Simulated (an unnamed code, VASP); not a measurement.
# One calculation of Si2As, two programs

```
Si As
1.0
     1.88728    1.08962   11.08481
    -1.88728    1.08962   11.08481
     0.00000   -2.17924   11.08481
Si As
4 2
Cartesian
  0.0000 0.0000 11.4946
  0.0000 0.0000 21.7598
  0.0000 0.0000 13.8422
  0.0000 0.0000 19.4123
  0.0000 0.0000 29.4261
  0.0000 0.0000 3.8284
```

Alike in both runs: functional PBE; k mesh 5 × 5 × 5; occupations gaussian, width 0.2 eV; no spin polarisation.

The unnamed code relaxed the structure, and its values are those at the end. VASP's run is a single point on that final structure, the one shown.

```csv
,VASP,unnamed code
version,VASP 6.6.1,unnamed code
potentials or method,"VASP PAW PBE potentials, release 64 (Si, As)","scalar-relativistic, plane waves, PAW"
plane-wave cutoff (eV),520,420
valence electrons in the cell,26,46
```

The unnamed code gave:

```
gap on the k mesh at the Fermi level (eV) : 0.50
least direct gap on the mesh (eV)         : 0.96
pressure (GPa)                            : 0.2
rms of the force components (eV/Å)        : 0.029
```

Question: Estimate VASP's values.

Answer: gap on the k mesh at the Fermi level (eV): 0.49; least direct gap on the mesh (eV): 0.95; pressure (GPa): 0.3; rms of the force components (eV/Å): 0.016.

VASP's potentials hold 26 valence electrons a cell and the unnamed code's 46, so a difference there can come from the potentials and not from the codes.

Cost of the runs:

- unnamed code: 42 s of wall time on 1 thread of an Intel Xeon Platinum 8375C (Ice Lake), started by `dft run input.yaml --threads 1 --pin off --max-ram 2560MiB --backend cpu --events-out ev --progress --plain --runs-dir out`.

Each time is that of a single run on a host shared with other jobs, which can slow it. The unnamed code's time covers its whole relaxation, of 6 steps. The unnamed code was a development build.
